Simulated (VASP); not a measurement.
# CoSi8Ni3 (P4/mmm) in VASP: notebook, part 2 of 2

VASP 6.6.1. The steps go on from the part before.

**3. Single point, PBE**

Input file INCAR:

```
SYSTEM = CoSi8Ni3
ALGO = Normal
EDIFF = 1E-6
ENCUT = 520
GGA = PE
ISIF = 2
ISMEAR = 0
LASPH = .True.
LCHARG = .False.
LREAL = .False.
LWAVE = .False.
NBANDS = 48
NELM = 100
PREC = Accurate
SIGMA = 0.1
```

Input file KPOINTS:

```
k-points
0
Gamma
  10 10 4
  0 0 0
```

Input file POSCAR:

```
CoSi8Ni3
1.0
    3.8367800000      0.0000000000      0.0000000000
    0.0000000000      3.8367800000      0.0000000000
    0.0000000000      0.0000000000     10.7534610000
Co Si Ni
1 8 3
Direct
    0.5000000000      0.5000000000      0.5000000000
    0.5000000000      0.0000000000      0.8741950000
    0.0000000000      0.5000000000      0.1258050000
    0.5000000000      0.0000000000      0.3779360000
    0.0000000000      0.5000000000      0.6220640000
    0.5000000000      0.0000000000      0.1258050000
    0.0000000000      0.5000000000      0.3779360000
    0.5000000000      0.0000000000      0.6220640000
    0.0000000000      0.5000000000      0.8741950000
    0.0000000000      0.0000000000      0.7515570000
    0.5000000000      0.5000000000      0.0000000000
    0.0000000000      0.0000000000      0.2484430000
```

Potentials or basis: VASP PAW PBE potentials, release 64 (Co, Si, Ni).

Launch:

```
$ cat potpaw_PBE.64/Co/POTCAR potpaw_PBE.64/Si/POTCAR potpaw_PBE.64/Ni/POTCAR > POTCAR
$ mpirun -np 1 vasp_std > vasp.out
```

OUTCAR:

```text
SYSTEM = CoSi8Ni3
   EDIFF = 1E-6
   ENCUT = 520
   GGA = PE
   ISIF = 2
   ISMEAR = 0
   LASPH = .True.
   LREAL = .False.
   NELM = 100
   PREC = Accurate

 ion  position               nearest neighbor table
   1  0.500  0.500  0.500-   4 2.32   5 2.32   7 2.32   8 2.32   4 2.32   8 2.32   5 2.32   7 2.32

   2  0.500  0.000  0.874-  10 2.33  10 2.33  11 2.35  11 2.35   6 2.71   8 2.71   9 2.71   9 2.71
                             9 2.71   9 2.71
   3  0.000  0.500  0.126-  12 2.33  12 2.33  11 2.35  11 2.35   9 2.71   7 2.71   6 2.71   6 2.71
                             6 2.71   6 2.71
   4  0.500  0.000  0.378-   1 2.32   1 2.32  12 2.37  12 2.37   8 2.63   6 2.71   7 2.71   7 2.71
                             7 2.71   7 2.71
   5  0.000  0.500  0.622-   1 2.32   1 2.32  10 2.37  10 2.37   7 2.63   9 2.71   8 2.71   8 2.71
                             8 2.71   8 2.71
   6  0.500  0.000  0.126-  12 2.33  12 2.33  11 2.35  11 2.35   2 2.71   4 2.71   3 2.71   3 2.71
                             3 2.71   3 2.71
   7  0.000  0.500  0.378-   1 2.32   1 2.32  12 2.37  12 2.37   5 2.63   3 2.71   4 2.71   4 2.71
                             4 2.71   4 2.71
   8  0.500  0.000  0.622-   1 2.32   1 2.32  10 2.37  10 2.37   4 2.63   2 2.71   5 2.71   5 2.71
                             5 2.71   5 2.71
   9  0.000  0.500  0.874-  10 2.33  10 2.33  11 2.35  11 2.35   3 2.71   5 2.71   2 2.71   2 2.71
                             2 2.71   2 2.71
  10  0.000  0.000  0.752-   2 2.33   9 2.33   9 2.33   2 2.33   5 2.37   8 2.37   5 2.37   8 2.37

  11  0.500  0.500  0.000-   2 2.35   3 2.35   6 2.35   9 2.35   2 2.35   6 2.35   3 2.35   9 2.35

  12  0.000  0.000  0.248-   3 2.33   6 2.33   3 2.33   6 2.33   4 2.37   7 2.37   4 2.37   7 2.37

  LATTYP: Found a simple tetragonal cell.
 ALAT       =     3.8367800000
 C/A-ratio  =     2.8027306752

  Lattice vectors:

 A1 = (   3.8367800000,   0.0000000000,   0.0000000000)
 A2 = (   0.0000000000,   3.8367800000,   0.0000000000)
 A3 = (   0.0000000000,   0.0000000000,  10.7534610000)

Analysis of symmetry for initial positions (statically):
=====================================================================
 Subroutine PRICEL returns:
 Original cell was already a primitive cell.

 Routine SETGRP: Setting up the symmetry group for a
 simple tetragonal supercell.

 Subroutine GETGRP returns: Found 16 space group operations
 (whereof 16 operations were pure point group operations)
 out of a pool of 16 trial point group operations.

The static configuration has the point symmetry D_4h.

Analysis of symmetry for dynamics (positions and initial velocities):
=====================================================================
 Subroutine PRICEL returns:
 Original cell was already a primitive cell.

 Routine SETGRP: Setting up the symmetry group for a
 simple tetragonal supercell.

 Subroutine GETGRP returns: Found 16 space group operations
 (whereof 16 operations were pure point group operations)
 out of a pool of 16 trial point group operations.

The dynamic configuration has the point symmetry D_4h.

 Subroutine INISYM returns: Found 16 space group operations
 (whereof 16 operations are pure point group operations),
 and found     1 'primitive' translations

----------------------------------------------------------------------------------------

                                     Primitive cell

  volume of cell :     158.3004

  direct lattice vectors                    reciprocal lattice vectors
[... 98 lines left out ...]
   PREC   = accura    normal or accurate (medium, high low for compatibility)
   ISTART =      0    job   : 0-new  1-cont  2-samecut
   ICHARG =      2    charge: 1-file 2-atom 10-const
   ISPIN  =      1    spin polarized calculation?
   LNONCOLLINEAR =      F non collinear calculations
   LSORBIT =      F    spin-orbit coupling
   LASPH  =      T    aspherical Exc in radial PAW
   ENCUT  =  520.0 eV  38.22 Ry    6.18 a.u.   7.13  7.13 19.99*2*pi/ulx,y,z
   NELM   =    100;   NELMIN=  2; NELMDL= -5     # of ELM steps
   EDIFF  = 0.1E-05   stopping-criterion for ELM
   LREAL  =      F    real-space projection
   EDIFFG = 0.1E-04   stopping-criterion for IOM
   NSW    =      0    number of steps for IOM
   IBRION =     -1    ionic relax: 0-MD 1-quasi-New 2-CG
   NFREE  =      0    steps in history (QN), initial steepest desc. (CG)
   ISIF   =      2    stress and relaxation
   ISYM   =      2    0-nonsym 1-usesym 2-fastsym
   POTIM  = 0.5000    time-step for ionic-motion
   TEBEG  =    0.0;   TEEND  =   0.0 temperature during run
   PSTRESS=    0.0 pullay stress
   NELECT =      71.0000    total number of electrons
   NUPDOWN=      -1.0000    fix difference up-down
   EMIN   =  10.00;   EMAX   =-10.00  energy-range for DOS
   EFERMI =   0.00;   METHOD = LEGACY
   ISMEAR =     0;   SIGMA  =   0.10  broadening in eV -4-tet -1-fermi 0-gaus
   EFERMI_NEDOS =   21; number of points for ismear=-14 and -15
   IALGO  =     38    algorithm
   IMIX   =      4    mixing-type and parameters
     AMIX     =   0.40;   BMIX     =  1.00
     AMIX_MAG =   1.60;   BMIX_MAG =  1.00
  volume/ion in A,a.u.               =      13.19        89.02
  Fermi-wavevector in a.u.,A,eV,Ry     =   1.253142  2.368095 21.366109  1.570365
  Thomas-Fermi vector in A             =   2.387009
   LORBIT       =      0    0 simple, 1 ext, 2 COOP (PROOUT), +10 PAW based schemes
   GGA     = PE    functional components
   LHFCALC =     F    Hartree Fock is set to
   AEXX    =    0.0000 exact exchange contribution
   IVDW    =     0    specifies the selected vdW correction
   LEPSILON=     F    determine dielectric tensor
   LRPA    =     F    only Hartree local field effects (RPA)
 non-spin polarized calculation
 Gauss-broadening in eV      SIGMA  =   0.10
  energy-cutoff  :      520.00
  volume of cell :      158.30
 maximum number of plane-waves:      4292
 NGX is ok and might be reduce to    30
   NGX = 15   NGY = 15   NGZ = 39

 number of electron      71.0000032 magnetization

 Free energy of the ion-electron system (eV)
  ---------------------------------------------------
  ext. energy  EPLUGINS =         0.00000000
  ---------------------------------------------------
  free energy    TOTEN  =       -71.67025404 eV

  energy without entropy =      -71.65884202  energy(sigma->0) =      -71.66454803

 E-fermi :  10.2616     XC(G=0): -11.5863

 val. band max:       10.2603735115   @ k =   0.3000   0.0000   0.5000
 cond. band min:      10.2619740947   @ k =   0.0000   0.0000   0.2500
 fundamental gap:      0.0016005832
 Fermi energy:        10.2615657575

 k-point     1 :       0.0000    0.0000    0.0000
  band No.  band energies     occupation
      1      -3.3649      2.00000
      2      -2.1364      2.00000
      3      -2.1090      2.00000
      4       0.7115      2.00000
      5       2.4720      2.00000
      6       3.0913      2.00000
[... 1189 lines left out ...]
     46      13.7948      0.00000
     47      14.2378      0.00000

 [... further k-points ...]

 [bands above 47 left out]

------------------------ aborting loop because EDIFF is reached ----------------------------------------

  FORCE on cell =-STRESS in cart. coord.  units (eV):
  Direction    XX          YY          ZZ          XY          YZ          ZX
  --------------------------------------------------------------------------------------
  -------------------------------------------------------------------------------------
  Total       -0.0372962     -0.0372962     -0.0511025      0.0000000      0.0000000     -0.0000000
  in kB       -0.3774795     -0.3774795     -0.5172142      0.0000000      0.0000000     -0.0000000
  external PRESSURE =      -0.4240577 kB  Pullay stress =       0.0000000 kB

 VOLUME and BASIS-vectors are now :
 -----------------------------------------------------------------------------
  energy-cutoff  :      520.00
  volume of cell :      158.30
      direct lattice vectors                 reciprocal lattice vectors
     3.836780000  0.000000000  0.000000000     0.260635220  0.000000000  0.000000000
     0.000000000  3.836780000  0.000000000     0.000000000  0.260635220  0.000000000
     0.000000000  0.000000000 10.753461000     0.000000000  0.000000000  0.092993316

 POSITION                                       TOTAL-FORCE (eV/Angst)
 -----------------------------------------------------------------------------------
      1.91839      1.91839      5.37673        -0.000000     -0.000000      0.000000
      1.91839      0.00000      9.40062         0.000000     -0.000000     -0.003004
      0.00000      1.91839      1.35284        -0.000000     -0.000000      0.003004
      1.91839      0.00000      4.06412        -0.000000      0.000000      0.000004
      0.00000      1.91839      6.68934        -0.000000      0.000000     -0.000004
      1.91839      0.00000      1.35284        -0.000000      0.000000      0.003004
      0.00000      1.91839      4.06412         0.000000     -0.000000      0.000004
      1.91839      0.00000      6.68934         0.000000     -0.000000     -0.000004
      0.00000      1.91839      9.40062         0.000000      0.000000     -0.003004
      0.00000      0.00000      8.08184        -0.000000     -0.000000     -0.000924
      1.91839      1.91839      0.00000        -0.000000     -0.000000      0.000000
      0.00000      0.00000      2.67162        -0.000000     -0.000000      0.000924
 -----------------------------------------------------------------------------------
    total drift:                                0.000000      0.000000     -0.000000

  FREE ENERGIE OF THE ION-ELECTRON SYSTEM (eV)
  ---------------------------------------------------
  free  energy   TOTEN  =       -71.6702540413 eV

  energy  without entropy=      -71.6588420181  energy(sigma->0) =      -71.66454803
```

Run time: 13 min. Hardware: 1 thread of Intel Xeon 6975P-C, shared host; peak memory 0.52 GiB.

Results:

| Quantity | Value |
| --- | --- |
| Free energy | -71.6703 eV |
| Pressure | 0.0 GPa |
| Largest force | 0.003 eV/Å |

Forces in eV/Å, atoms in the order of the input:
```
Co   0.000  0.000  0.000
Si   0.000  0.000 -0.003
Si   0.000  0.000  0.003
Si   0.000  0.000  0.000
Si   0.000  0.000  0.000
Si   0.000  0.000  0.003
Si   0.000  0.000  0.000
Si   0.000  0.000  0.000
Si   0.000  0.000 -0.003
Ni   0.000  0.000 -0.001
Ni   0.000  0.000  0.000
Ni   0.000  0.000  0.001
```
